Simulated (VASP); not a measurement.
# H5CF in VASP: notebook

Runs on H5CF. Level: PBE+D3(BJ). Tasks: single point.

Everything below comes from runs of VASP 6.6.1. Logs are shortened: lines on timing, memory, paths and dates and some standing lists are left out, and cuts for length are marked.

## Step 1: The cell of the first run

The cell holds a disordered packing, 35 atoms: a = 6.865 Å, b = 7.159 Å, c = 7.471 Å, α = 90.00°, β = 90.00°, γ = 90.00°.

## Step 2: Single point, PBE+D3(BJ)

The input, INCAR:

```
SYSTEM = H5CF
PREC     = Accurate       ! precision mode
ENCUT    = 520            ! plane-wave cutoff, eV
EDIFF    = 1E-6           ! SCF threshold, eV
ISMEAR   = -1             ! smearing method
SIGMA    = 0.02           ! smearing width, eV
LREAL    = Auto         
LASPH    = .True.         ! aspherical terms in the spheres
NELM     = 100            ! most SCF steps
ALGO     = Normal         ! electronic algorithm
ISIF     = 2              ! what is computed and relaxed
LWAVE    = .False.        ! write WAVECAR
LCHARG   = .False.        ! write CHGCAR
GGA      = PE             ! functional
IVDW     = 12             ! dispersion correction
NBANDS   = 63             ! bands
```

The input, KPOINTS:

```
regular mesh
0
Gamma
  1 1 1
  0 0 0
```

The input, POSCAR:

```
H5CF
1.0
    6.8646420000      0.0000000000      0.0000000000
    0.0000000000      7.1594850000      0.0000000000
    0.0000000000      0.0000000000      7.4714740000
C H F
5 25 5
Direct
    0.4449904307      0.1127176047      0.6014342016
    0.1149076674      0.6228380952      0.3119197096
    0.6156766806      0.9260582290      0.1985418138
    0.9122835539      0.2007546632      0.7300567465
    1.0260986662      0.1812839890      0.1977387594
    0.3148015585      0.1927931967      0.6227820642
    0.5344488467      0.1763814017      0.4976661901
    0.4012008201     -0.0240939118      0.5578952694
    0.5154529544      0.1183744362      0.7319706928
   -0.0139118690      0.5582105417      0.3688964186
    0.0834129442      0.7753490649      0.3177552381
    0.1425128943      0.5833799498      0.1800314101
    0.2509235005      0.5893161310      0.3890396995
    0.6326185692      1.0778289221      0.2310521324
    0.7246699828      0.8389430245      0.2743903010
    0.6345851685      0.9267426358      0.0540455605
    0.4655596024      0.8799794957      0.2373962621
    1.0322169750      0.2617925731      0.8104960280
    0.7953655850      0.1799710454      0.8269854114
    0.9711212908      0.0784134613      0.6652368729
    0.8690912068      0.3121174219      0.6373441171
    0.9324157035      0.3084998432      0.2208533417
    1.1722679784      0.2132834973      0.2517977042
    1.0415401124      0.1548714747      0.0523591463
    0.9811436634      0.0511628979      0.2561341979
    0.1400073012      0.6542090667      0.7643337847
    0.6466906796      0.5000080313      0.1499302547
    0.8845763552      0.7952666987      0.7163245164
    0.4002393716      0.5771783864      0.8691323827
    0.6540909198      0.7144787649     -0.1365593991
    0.0541178986      0.7275802659      0.6738161707
    0.5982395003      0.4445012456      0.2574726219
    0.7498570209      0.8278249064      0.7688442736
    0.2747703376      0.5045614314      0.8483600425
    0.5767525823      0.5974172723     -0.0909057570
```

Potentials or basis: VASP PAW PBE potentials, release 64 (C, H, F).

Launch:

```console
$ cat potpaw_PBE.64/C/POTCAR potpaw_PBE.64/H/POTCAR potpaw_PBE.64/F/POTCAR > POTCAR
$ mpirun -np 1 vasp_gam > vasp.out
```

OUTCAR:

```text
SYSTEM = H5CF
   PREC = Accurate
   ENCUT = 520
   EDIFF = 1E-6
   ISMEAR = -1
   LREAL = Auto
   LASPH = .True.
   NELM = 100
   ISIF = 2
   GGA = PE
   IVDW = 12
 IVDW          = 12

 ion  position               nearest neighbor table
   1  0.445  0.113  0.601-   6 1.07   8 1.07   7 1.09   9 1.09
   2  0.115  0.623  0.312-  12 1.04  10 1.09  11 1.11  13 1.12
   3  0.616  0.926  0.199-  16 1.09  14 1.12  17 1.12  15 1.13
   4  0.912  0.201  0.730-  20 1.08  19 1.09  21 1.10  18 1.11
   5  0.026  0.181  0.198-  25 1.07  23 1.11  24 1.11  22 1.13
   6  0.315  0.193  0.623-   1 1.07
   7  0.534  0.176  0.498-   1 1.09
   8  0.401  0.976  0.558-   1 1.07
   9  0.515  0.118  0.732-   1 1.09
  10  0.986  0.558  0.369-   2 1.09
  11  0.083  0.775  0.318-   2 1.11
[... 14 lines left out ...]
  26  0.140  0.654  0.764-  31 1.04
  27  0.647  0.500  0.150-  32 0.96
  28  0.885  0.795  0.716-  33 1.03  31 1.30
  29  0.400  0.577  0.869-  34 1.02  35 1.26
  30  0.654  0.714  0.863-  35 1.05  33 1.26
  31  0.054  0.728  0.674-  26 1.04  28 1.30
  32  0.598  0.445  0.257-  27 0.96
  33  0.750  0.828  0.769-  28 1.03  30 1.26
  34  0.275  0.505  0.848-  29 1.02
  35  0.577  0.597  0.909-  30 1.05  29 1.26

  LATTYP: Found a simple orthorhombic cell.
 ALAT       =     6.8646420000
 B/A-ratio  =     1.0429509653
 C/A-ratio  =     1.0883996573

  Lattice vectors:

 A1 = (   6.8646420000,   0.0000000000,   0.0000000000)
 A2 = (   0.0000000000,   7.1594850000,   0.0000000000)
 A3 = (   0.0000000000,   0.0000000000,   7.4714740000)

Analysis of symmetry for initial positions (statically):
=====================================================================
 Subroutine PRICEL returns:
 Original cell was already a primitive cell.

 Routine SETGRP: Setting up the symmetry group for a
 simple orthorhombic supercell.

 Subroutine GETGRP returns: Found  1 space group operations
 (whereof  1 operations were pure point group operations)
 out of a pool of  8 trial point group operations.

The static configuration has the point symmetry C_1 .

Analysis of symmetry for dynamics (positions and initial velocities):
=====================================================================
 Subroutine PRICEL returns:
 Original cell was already a primitive cell.

 Routine SETGRP: Setting up the symmetry group for a
 simple orthorhombic supercell.

 Subroutine GETGRP returns: Found  1 space group operations
 (whereof  1 operations were pure point group operations)
 out of a pool of  8 trial point group operations.

The dynamic configuration has the point symmetry C_1 .

 Subroutine INISYM returns: Found  1 space group operations
 (whereof  1 operations are pure point group operations),
 and found     1 'primitive' translations

----------------------------------------------------------------------------------------

                                     Primitive cell

  volume of cell :     367.2028

  direct lattice vectors                    reciprocal lattice vectors
     6.864642000  0.000000000  0.000000000     0.145674021  0.000000000  0.000000000
     0.000000000  7.159485000  0.000000000     0.000000000  0.139674851  0.000000000
     0.000000000  0.000000000  7.471474000     0.000000000  0.000000000  0.133842398

  length of vectors
     6.864642000  7.159485000  7.471474000     0.145674021  0.139674851  0.133842398

  position of ions in fractional coordinates (direct lattice)
     0.444990431  0.112717605  0.601434202
     0.114907667  0.622838095  0.311919710
     0.615676681  0.926058229  0.198541814
     0.912283554  0.200754663  0.730056746
     0.026098666  0.181283989  0.197738759
     0.314801559  0.192793197  0.622782064
[... 27 lines left out ...]
     0.274770338  0.504561431  0.848360042
     0.576752582  0.597417272  0.909094243

  ion indices of the primitive-cell ions
   primitive index   ion index
                 1           1
                 2           2
                 3           3
                 4           4
                 5           5
                 6           6
[... 48 lines left out ...]
   TEBEG  =    0.0;   TEEND  =   0.0 temperature during run
   PSTRESS=    0.0 pullay stress
   NELECT =      80.0000    total number of electrons
   NUPDOWN=      -1.0000    fix difference up-down
   EMIN   =  10.00;   EMAX   =-10.00  energy-range for DOS
   EFERMI =   0.00;   METHOD = LEGACY
   ISMEAR =    -1;   SIGMA  =   0.02  broadening in eV -4-tet -1-fermi 0-gaus
   EFERMI_NEDOS =   21; number of points for ismear=-14 and -15
   IALGO  =     38    algorithm
   IMIX   =      4    mixing-type and parameters
     AMIX     =   0.40;   BMIX     =  1.00
     AMIX_MAG =   1.60;   BMIX_MAG =  1.00
  volume/ion in A,a.u.               =      10.49        70.80
  Fermi-wavevector in a.u.,A,eV,Ry     =   0.985075  1.861523 13.202735  0.970374
  Thomas-Fermi vector in A             =   2.116356
   LORBIT       =      0    0 simple, 1 ext, 2 COOP (PROOUT), +10 PAW based schemes
   GGA     = PE    functional components
   LHFCALC =     F    Hartree Fock is set to
   AEXX    =    0.0000 exact exchange contribution
   IVDW    =    12    specifies the selected vdW correction
   LEPSILON=     F    determine dielectric tensor
   LRPA    =     F    only Hartree local field effects (RPA)
 non-spin polarized calculation
  energy-cutoff  :      520.00
  volume of cell :      367.20
 maximum number of plane-waves:      4943
 NGX is ok and might be reduce to    50
   NGX = 25   NGY = 27   NGZ = 27

 number of electron      80.0000006 magnetization

 Free energy of the ion-electron system (eV)
  ---------------------------------------------------
  ext. energy  EPLUGINS =         0.00000000
  ---------------------------------------------------
  free energy    TOTEN  =      -159.98309198 eV

  energy without entropy =     -159.98309198  energy(sigma->0) =     -159.98309198

 E-fermi :  -4.7971     XC(G=0):  -6.4714

 val. band max:       -5.2857120261   @ k =   0.0000   0.0000   0.0000
 cond. band min:       1.0521966153   @ k =   0.0000   0.0000   0.0000
 fundamental gap:      6.3379086415
 Fermi energy:        -4.7970584348

 k-point     1 :       0.0000    0.0000    0.0000
  band No.  band energies     occupation
      1     -28.8254      2.00000
      2     -28.2226      2.00000
      3     -27.6844      2.00000
      4     -26.8003      2.00000
      5     -26.7246      2.00000
      6     -14.3659      2.00000
[... 44 lines left out ...]
     51       5.3355      0.00000
     52       5.5327      0.00000
 [bands above 52 left out]

------------------------ aborting loop because EDIFF is reached ----------------------------------------

 Edisp (eV)   -1.08169

 E8    (eV) :    -0.2227

  FORCE on cell =-STRESS in cart. coord.  units (eV):
  Direction    XX          YY          ZZ          XY          YZ          ZX
  --------------------------------------------------------------------------------------
  -------------------------------------------------------------------------------------
  Total       1.96091     0.45893     1.81317     3.65233     2.07028    -1.27746
  in kB       8.55585     2.00241     7.91122    15.93584     9.03303    -5.57382
  external pressure =        6.16 kB  Pullay stress =        0.00 kB

 VOLUME and BASIS-vectors are now :
 -----------------------------------------------------------------------------
  energy-cutoff  :      520.00
  volume of cell :      367.20
      direct lattice vectors                 reciprocal lattice vectors
     6.864642000  0.000000000  0.000000000     0.145674021  0.000000000  0.000000000
     0.000000000  7.159485000  0.000000000     0.000000000  0.139674851  0.000000000
     0.000000000  0.000000000  7.471474000     0.000000000  0.000000000  0.133842398

 POSITION                                       TOTAL-FORCE (eV/Angst)
 -----------------------------------------------------------------------------------
      3.05470      0.80700      4.49360        -0.050545      0.553877      0.212153
      0.78880      4.45920      2.33050         0.475558      1.480733      1.957101
      4.22640      6.63010      1.48340        -0.345835      0.544917      0.894779
      6.26250      1.43730      5.45460         0.661196      1.670777      0.971564
      0.17916      1.29790      1.47740         0.734117      1.027087     -0.674114
      2.16100      1.38030      4.65310        -0.676652      0.521743     -0.331867
[... 27 lines left out ...]
      1.88620      3.61240      6.33850        -1.421632      1.021625     -0.518306
      3.95920      4.27720      6.79227         1.175257      0.463928      0.666254
 -----------------------------------------------------------------------------------
    total drift:                               -0.009539     -0.010782     -0.002990

  FREE ENERGIE OF THE ION-ELECTRON SYSTEM (eV)
  ---------------------------------------------------
  free  energy   TOTEN  =      -161.0647829926 eV

  energy  without entropy=     -161.0647829926  energy(sigma->0) =     -161.06478299
```

Run time: 57 s. Hardware: 1 thread of Intel Xeon (Emerald Rapids), shared host; peak memory 0.39 GiB.

Results:

- Free energy: -161.0648 eV
- Pressure: 0.6 GPa
- Largest force: 2.500 eV/Å
- Band gap on the k mesh: 6.34 eV
- Dispersion energy per atom: -0.031 eV

Forces on the atoms (eV/Å):
```
C   -0.051  0.554  0.212
C    0.476  1.481  1.957
C   -0.346  0.545  0.895
C    0.661  1.671  0.972
C    0.734  1.027 -0.674
H   -0.677  0.522 -0.332
H    0.105  0.140  0.068
H    0.016 -0.759  0.057
H    0.340 -0.449 -0.067
H    0.010 -0.482  0.062
H    0.491 -0.481 -0.021
H    0.058 -0.621 -1.862
H   -0.868  0.226 -0.208
H   -0.071 -0.833  0.261
H   -0.537  0.582 -0.687
H    0.104 -0.489 -0.137
H    0.672  0.200 -0.330
H   -0.159 -0.145 -0.329
H   -0.065 -0.418 -0.250
H   -0.249 -0.284 -0.299
H   -0.070 -0.343 -0.243
H    0.312 -1.335 -0.057
H   -0.166  0.027 -0.163
H   -0.006  0.213  0.503
H   -0.638 -0.159  0.474
H   -0.518 -0.116 -0.819
H   -0.455 -0.251  0.450
H   -0.237 -0.375  0.578
H   -0.213 -0.823  0.057
H    0.074 -0.513 -0.425
F    1.222 -0.552  0.900
F    0.326  0.270 -0.481
F   -0.030  0.483 -0.208
F   -1.422  1.022 -0.518
F    1.175  0.464  0.666
```

Stress tensor (GPa, compression positive):
```
 0.86  1.59 -0.56
 1.59  0.20  0.90
-0.56  0.90  0.79
```

Caveat: the k points lie up to 0.92 Å⁻¹ apart; the atoms stand as in a frame of molecular dynamics.

(Part 1 of 2 ends here.)
